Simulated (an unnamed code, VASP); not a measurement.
# BiTe4: VASP beside the unnamed code

INCAR

```
SYSTEM = BiTe4
PREC = Accurate
ENCUT = 600
EDIFF = 1E-6
ISMEAR = 0
SIGMA = 0.1
LREAL = .False.
LASPH = .True.
NELM = 100
ALGO = Normal
ISIF = 3
LWAVE = .False.
LCHARG = .False.
GGA = PE
IBRION = 2
NSW = 90
EDIFFG = -0.04
```

File KPOINTS:

```
Automatic mesh
0
Gamma
  4 4 4
  0 0 0
```

POSCAR

```
BiTe4
1.0
   -3.4370013000      3.4370013000      3.4370013000
    3.4370013000     -3.4370013000      3.4370013000
    3.4370013000      3.4370013000     -3.4370013000
Bi Te
1 4
Direct
    0.0000000000      0.0000000000      0.0000000000
    0.5000000000      0.5000000000      0.5000000000
    0.5000000000      0.0000000000      0.0000000000
    0.0000000000      0.0000000000      0.5000000000
    0.0000000000      0.5000000000      0.0000000000
```

Input for the unnamed code:

```yaml
crystal:
  lattice:
    - [-3.4370013, 3.4370013, 3.4370013]
    - [3.4370013, -3.4370013, 3.4370013]
    - [3.4370013, 3.4370013, -3.4370013]
  atoms:
    - { symbol: Bi, position: [0.0, 0.0, 0.0] }
    - { symbol: Te, position: [0.5, 0.5, 0.5] }
    - { symbol: Te, position: [0.5, 0.0, 0.0] }
    - { symbol: Te, position: [0.0, 0.0, 0.5] }
    - { symbol: Te, position: [0.0, 0.5, 0.0] }
basis:
  ecutwfc: 420
kpoints:
  mp_grid: { grid: [4, 4, 4] }
hamiltonian:
  xc: pbe
scf:
  occupations: { method: gaussian, width: 0.1 }
  lower_state_search: "off"
output:
  forces: true
  stress: true
  eigenvalues: true
relax:
  adjacent_minimum: "off"
  f_tol: 0.04
  max_steps: 70
  cell: { stress_tol: 0.4 }
```

Change from the starting cell: species swapped into the Hg4Pt type (Im-3m, No. 229).

Alike in both runs: task relaxation of cell and atoms; functional PBE; k mesh 4 × 4 × 4; occupations gaussian, width 0.1 eV; no spin polarisation.

|  | VASP | unnamed code |
| --- | --- | --- |
| version | VASP 6.6.1 | unnamed code |
| potentials or method | VASP PAW PBE potentials, release 64 (Bi_d, Te) | scalar-relativistic, plane waves, PAW |
| plane-wave cutoff (eV) | 600 | 420 |
| valence electrons in the cell | 39 | 79 |

```tsv
	VASP	unnamed code	unnamed code less VASP
gap on the k mesh at the Fermi level, each at its own relaxed structure (eV)	none	none	-
relaxed volume (Å³/atom)	37.88	37.86	-0.024
relaxed length of the cell vector where the two differ most in proportion (Å)	6.266	6.265	-0.0013
```

A gap of «none» marks a metal or a gap that the smearing closes. VASP's potentials hold 39 valence electrons a cell and the unnamed code's 79, so a difference there can come from the potentials and not from the codes.

Spin-orbit coupling is off throughout. Noted on VASP's run: the volume moved by over 15 %.

Time and hardware:

- unnamed code: 42 s of wall time on 1 thread of an Intel Xeon at 2.5 GHz (Skylake/Cascade Lake), started by `dft run input.yaml --threads 1 --pin off --max-ram 2560MiB --backend cpu --events-out ev --progress --plain --runs-dir out`.

Each run was timed once on a host shared with other jobs, which can slow it. The unnamed code's time covers its whole relaxation, of 4 steps. The unnamed code was a development build. These times show the scale of the cost.
